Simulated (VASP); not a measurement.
A run of VASP 6.6.1 is set up as follows.

INCAR

```
PREC = Accurate ; ENCUT = 520
EDIFF = 1E-6 ; ISMEAR = 0
SIGMA = 0.05 ; LREAL = Auto
LASPH = True ; NELM = 80
ALGO = Normal ; ISIF = 2
LWAVE = False ; LCHARG = False
GGA = PE ; NBANDS = 96
```

The input KPOINTS:

```
regular mesh
0
Gamma
  2 2 2
```

The input POSCAR:

```
Ba16C
1.0
   10.0400000000      0.0000000000      0.0000000000
    0.0000000000     10.0400000000      0.0000000000
    0.0000000000      0.0000000000     10.0400000000
Ba C
16 1
Direct
   -0.0056414343      0.0001632470      0.0076947211
    0.5110706175      0.0002122510     -0.0114256972
    0.0126233068      0.5002167331      0.0097492032
   -0.0056395418      0.0001631474      0.4923103586
    0.2718607570      0.2618844622      0.2500018924
    0.4778395418      0.5001021912      0.0118130478
    0.5110699203      0.0002122510      0.5114321713
    0.7375914343      0.2598031873      0.2500036853
    0.0126240040      0.5002166335      0.4902562749
    0.2720288845      0.7384501992      0.2500015936
    0.2388653386      0.2387089641      0.7500035857
    0.4778368526      0.5001019920      0.4881927291
    0.7375288845      0.7405076693      0.2500035857
    0.7556220120      0.2579287849      0.7500029880
    0.2389052789      0.7616665339      0.7500035857
    0.7555100598      0.7423588645      0.7500028884
    0.3747408367      0.5001191235      0.2500020916
```

Potentials or basis: VASP PAW PBE potentials, release 64 (Ba_sv, C).

The run is started by

```bash
$ cat potpaw_PBE.64/Ba_sv/POTCAR potpaw_PBE.64/C/POTCAR > POTCAR
$ mpirun -np 1 vasp_std > vasp.out
```

Question: Estimate the largest force.

Answer: 0.213 eV/Å.

Question: Estimate the band gap on the k mesh.

Answer: Zero (bands 82 and 83 overlap by 0.42 eV).

Question: What does it give for the pressure?

Answer: 0.2 GPa.

Forces on the atoms (eV/Å):
```
Ba  -0.003  0.000  0.011
Ba   0.005  0.000  0.001
Ba  -0.013  0.000  0.012
Ba  -0.003  0.000 -0.011
Ba  -0.113 -0.181  0.000
Ba   0.115  0.000 -0.178
Ba   0.005  0.000 -0.001
Ba   0.012  0.013  0.000
Ba  -0.013  0.000 -0.012
Ba  -0.114  0.180  0.000
Ba  -0.006  0.001  0.000
Ba   0.115  0.000  0.178
Ba   0.012 -0.012  0.000
Ba   0.002  0.011  0.000
Ba  -0.005 -0.001  0.000
Ba   0.003 -0.010  0.000
C    0.001 -0.001  0.000
```

Caveat: spin-orbit coupling is left out, which moves the levels of the heavy elements.

Timing: the PBE single point behind this (17 atoms in its input) took 34 min on one MPI rank of Intel Xeon 8481C. The host was shared with other jobs, which can slow a run.
